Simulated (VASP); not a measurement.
# SiS2 (P-3m1) in VASP: G0W0 quasiparticle levels with PBE

Aim: the G0W0 quasiparticle levels of SiS2 with PBE.

Program: VASP 6.6.1. These are calculated values, not measurements. Logs are shortened: lines on timing, memory, paths and dates and some standing lists are left out, and cuts for length are marked.

### 1 The cell of the first run

It takes space group P-3m1 (No. 164, trigonal). The conventional cell has a = 3.281 Å, b = 3.281 Å, c = 5.893 Å, α = 90.00°, β = 90.00°, γ = 120.00°. Si (site symmetry -3m) has 6 S at 2.31 Å within 3.0 Å. S (site symmetry 3m) has 3 Si at 2.31 Å within 3.0 Å.

### 2 G0W0 quasiparticle levels, PBE

The input, POSCAR:

```
SiS2
1.0
    3.2811377179      0.0000000000      0.0000000000
   -1.6405688589      2.8415486170      0.0000000000
    0.0000000000      0.0000000000      5.8925371355
Si S
1 2
Direct
    0.0000000000      0.0000000000      0.0000000000
    0.3333333333      0.6666666667      0.2228893843
    0.6666666667      0.3333333333      0.7771106157
```

The input, INCAR.step1:

```
SYSTEM = SiS2
PREC = Accurate
ENCUT = 500
EDIFF = 1E-8
ISMEAR = 0
SIGMA = 0.01
LREAL = .False.
LASPH = .True.
NELM = 60
ALGO = Normal
LWAVE = .True.
LCHARG = .False.
GGA = PE
```

The input, INCAR.step2:

```
SYSTEM = SiS2
PREC = Accurate
ENCUT = 500
EDIFF = 1E-8
ISMEAR = 0
SIGMA = 0.01
LREAL = .False.
LASPH = .True.
NELM = 1
ALGO = Exact
LWAVE = .True.
LCHARG = .False.
GGA = PE
NBANDS = 81
LOPTICS = .True.
ISTART = 1
```

The input, INCAR.step3:

```
SYSTEM = SiS2
PREC = Accurate
ENCUT = 500
EDIFF = 1E-8
ISMEAR = 0
SIGMA = 0.01
LREAL = .False.
LASPH = .True.
ALGO = EVGW0
LWAVE = .False.
LCHARG = .False.
GGA = PE
NELMGW = 1
NBANDS = 81
ENCUTGW = 150.0
NOMEGA = 96
PRECFOCK = Fast
ISTART = 1
NBANDSGW = 16
OMEGAMAX = 20
```

The input, KPOINTS:

```
regular mesh
0
Gamma
  6 6 2
  0 0 0
```

Potentials or basis: VASP PAW PBE potentials, release 64 (Si_GW, S_GW).

Command:

```bash
> cat potpaw_PBE.64/Si_GW/POTCAR potpaw_PBE.64/S_GW/POTCAR > POTCAR
> cp INCAR.step1 INCAR
> mpirun -np 1 vasp_std > vasp.out
> cp INCAR.step2 INCAR
> mpirun -np 1 vasp_std > vasp.out
> cp INCAR.step3 INCAR
> mpirun -np 1 vasp_std > vasp.out
```

OUTCAR:

```text
SYSTEM = SiS2
   PREC = Accurate
   ENCUT = 500
   EDIFF = 1E-8
   ISMEAR = 0
   LREAL = .False.
   LASPH = .True.
   GGA = PE
   NELMGW = 1
   ENCUTGW = 150.0
   PRECFOCK = Fast
   ISTART = 1

 ion  position               nearest neighbor table
   1  0.000  0.000  0.000-   2 2.31   3 2.31   2 2.31   3 2.31   3 2.31   2 2.31
   2  0.333  0.667  0.223-   1 2.31   1 2.31   1 2.31
   3  0.667  0.333  0.777-   1 2.31   1 2.31   1 2.31

  LATTYP: Found a hexagonal cell.
 ALAT       =     3.2811377179
 C/A-ratio  =     1.7958822951

  Lattice vectors:

 A1 = (   3.2811377179,   0.0000000000,   0.0000000000)
 A2 = (  -1.6405688589,   2.8415486170,   0.0000000000)
 A3 = (   0.0000000000,   0.0000000000,   5.8925371355)

Analysis of symmetry for initial positions (statically):
=====================================================================
 Subroutine PRICEL returns:
 Original cell was already a primitive cell.

 Routine SETGRP: Setting up the symmetry group for a
 hexagonal supercell.

 Subroutine GETGRP returns: Found 12 space group operations
 (whereof 12 operations were pure point group operations)
 out of a pool of 24 trial point group operations.

The static configuration has the point symmetry D_3d.

Analysis of symmetry for dynamics (positions and initial velocities):
=====================================================================
 Subroutine PRICEL returns:
 Original cell was already a primitive cell.

 Routine SETGRP: Setting up the symmetry group for a
 hexagonal supercell.

 Subroutine GETGRP returns: Found 12 space group operations
 (whereof 12 operations were pure point group operations)
 out of a pool of 24 trial point group operations.

The dynamic configuration has the point symmetry D_3d.

 Subroutine INISYM returns: Found 12 space group operations
 (whereof 12 operations are pure point group operations),
 and found     1 'primitive' translations

----------------------------------------------------------------------------------------

                                     Primitive cell

  volume of cell :      54.9391

[... 57 lines left out ...]
  0.500000  0.000000  0.500000      3.000000
  0.166667  0.166667  0.500000      6.000000
  0.333333  0.166667  0.500000     12.000000
  0.333333  0.333333  0.500000      2.000000
   k-points           NKPTS =     14   k-points in BZ     NKDIM =     72   number of bands    NBANDS=     81
   number of dos      NEDOS =    301   number of ions     NIONS =      3
   total plane-waves  NPLWV =  27648
   dimension x,y,z NGX =    24 NGY =   24 NGZ =   48
   dimension x,y,z NGXF=    48 NGYF=   48 NGZF=   96
   ions per type =               1   2
   NGX,Y,Z   is equivalent  to a cutoff of  12.16, 12.16, 13.54 a.u.
   NGXF,Y,Z  is equivalent  to a cutoff of  24.32, 24.32, 27.08 a.u.
 SYSTEM =  SiS2
   PREC   = accura    normal or accurate (medium, high low for compatibility)
   ISTART =      1    job   : 0-new  1-cont  2-samecut
   ICHARG =      0    charge: 1-file 2-atom 10-const
   ISPIN  =      1    spin polarized calculation?
   LNONCOLLINEAR =      F non collinear calculations
   LSORBIT =      F    spin-orbit coupling
   LASPH  =      T    aspherical Exc in radial PAW
   ENCUT  =  500.0 eV  36.75 Ry    6.06 a.u.   5.98  5.98 10.74*2*pi/ulx,y,z
   NELM   =     60;   NELMIN=  2; NELMDL=  0     # of ELM steps
   EDIFF  = 0.1E-07   stopping-criterion for ELM
   LREAL  =      F    real-space projection
   EDIFFG = 0.1E-06   stopping-criterion for IOM
   NSW    =      0    number of steps for IOM
   IBRION =     -1    ionic relax: 0-MD 1-quasi-New 2-CG
   NFREE  =      0    steps in history (QN), initial steepest desc. (CG)
   ISIF   =      0    stress and relaxation
   ISYM   =      3    0-nonsym 1-usesym 2-fastsym
   POTIM  = 0.5000    time-step for ionic-motion
   TEBEG  =    0.0;   TEEND  =   0.0 temperature during run
   PSTRESS=    0.0 pullay stress
   NELECT =      16.0000    total number of electrons
   NUPDOWN=      -1.0000    fix difference up-down
   EMIN   =  10.00;   EMAX   =-10.00  energy-range for DOS
   EFERMI =   0.00;   METHOD = LEGACY
   ISMEAR =     0;   SIGMA  =   0.01  broadening in eV -4-tet -1-fermi 0-gaus
   EFERMI_NEDOS =   21; number of points for ismear=-14 and -15
   IALGO  =     38    algorithm
   IMIX   =      4    mixing-type and parameters
     AMIX     =   0.40;   BMIX     =  1.00
     AMIX_MAG =   1.60;   BMIX_MAG =  1.00
  volume/ion in A,a.u.               =      18.31       123.58
  Fermi-wavevector in a.u.,A,eV,Ry     =   1.085144  2.050626 16.021382  1.177538
  Thomas-Fermi vector in A             =   2.221251
   LORBIT       =      0    0 simple, 1 ext, 2 COOP (PROOUT), +10 PAW based schemes
   GGA     = PE    functional components
   LHFCALC =     T    Hartree Fock is set to
   PRECFOCK=fast      Normal, Fast or Accurate (Low or Medium for compatibility)
   ENCUT4O =  -1.0   cutoff for four orbital integrals eV
   NKREDX  =     1    reduce k-point grid by
   NKREDY  =     1    reduce k-point grid by
   NKREDZ  =     1    reduce k-point grid by
   AEXX    =    1.0000 exact exchange contribution
   HFSCREEN=    0.0000 screening length (either q_TF or 0.3 A-1)
   HFSCREENC=   0.0000 screening length for correlation (either q_TF or 0.3 A-1)
   ENCUTFOCK=  -1.0 apply spherical cutoff to Coloumb kernel
   IVDW    =     0    specifies the selected vdW correction
   LEPSILON=     F    determine dielectric tensor
   LRPA    =     F    only Hartree local field effects (RPA)
   LRPAFORCE           =     F    calculate RPA forces
   ENCUTGW             = 150.0    cutoff for response function in eV
   ENCUTGWSOFT         = 120.0    soft cutoff for Coulomb kernel in GW response function in eV
   ENCUTLF             =  -1.0    cutoff for local field effects
   NELMGW              =     1    number of iterations in solving QP/BSE equation
   NELMHF              =     1    number of iterations in the inner HF iteration
   NKREDLFX            =     1    NKREDLFY  =   1   NKREDLFZ  =   1
 non-spin polarized calculation
 Gauss-broadening in eV      SIGMA  =   0.01
  energy-cutoff  :      500.00
  volume of cell :       54.94
 maximum number of plane-waves:      1404
 NGX is ok and might be reduce to    24
  NGX = 14; NGY = 14; NGZ = 28
   NGX = 11   NGY = 11   NGZ = 21
 maximum number of plane-waves:       245
 NGX is ok and might be reduce to    14

 QP shifts <psi_nk| G(iteration)W_0 |psi_nk>: iteration 1
 for sc-GW calculations column KS-energies equals QP-energies in previous step
 and V_xc(KS)=  KS-energies - (<T + V_ion + V_H > + <T+V_H+V_ion>^1  + <V_x>^1)

 k-point   1 :       0.0000    0.0000    0.0000
  band No.  KS-energies  QP-energies   sigma(KS)   V_xc(KS)     V^pw_x(r,r')   Z            occupation Imag(sigma)

      1     -10.5638     -10.8986     -13.2254     -12.7234     -21.4473       0.6670       2.0000       1.5858
      2      -7.7425      -8.0402     -13.9253     -13.4845     -21.4199       0.6753       2.0000       1.1375
      3      -1.1353      -1.8402     -12.6138     -11.6593     -16.8784       0.7384       2.0000       0.4080
      4       4.3456       3.9642     -14.1318     -13.6327     -16.0398       0.7642       2.0000       0.0413
      5       4.3456       3.9642     -14.1318     -13.6327     -16.0398       0.7642       2.0000       0.0413
      6       4.4557       4.0134     -14.1230     -13.5480     -16.0759       0.7692       2.0000       0.0391
[... 255 lines left out ...]
      2      -7.0072      -7.3052     -14.3117     -13.8753     -21.4647       0.6830       2.0000       0.9763
      3      -3.3093      -3.9444     -12.8231     -11.9400     -17.3174       0.7191       2.0000       0.3994
      4      -0.1932      -0.8030     -12.8689     -12.0551     -16.4739       0.7493       2.0000       0.2724
      5      -0.1932      -0.8030     -12.8689     -12.0551     -16.4739       0.7493       2.0000       0.2724
      6       0.3440      -0.2825     -12.9759     -12.1268     -16.3425       0.7379       2.0000       0.1870
[... 8 lines left out ...]
     15      14.4992      15.2424     -10.2803     -11.2402      -5.0597       0.7742       0.0000      -0.1878
     16      14.9387      15.5368      -9.9479     -10.7173      -4.8335       0.7773       0.0000      -0.2326
```

Wall time 3.3 min (1 thread of Intel Xeon 6975P-C (Granite Rapids), shared host); peak memory 0.79 GiB.

What came out:

| Quantity | Value |
| --- | --- |
| Quasiparticle gap | 2.37 eV |
| Least direct quasiparticle gap | 2.97 eV |
| Band gap of the starting levels on the mesh | 1.40 eV |
| Least direct gap of the starting levels on the mesh | 1.96 eV |

Caveat: the k points lie up to 0.53 Å⁻¹ apart; bands, screening cutoff and mesh are small and nothing is extrapolated, so the quasiparticle values aren't converged.
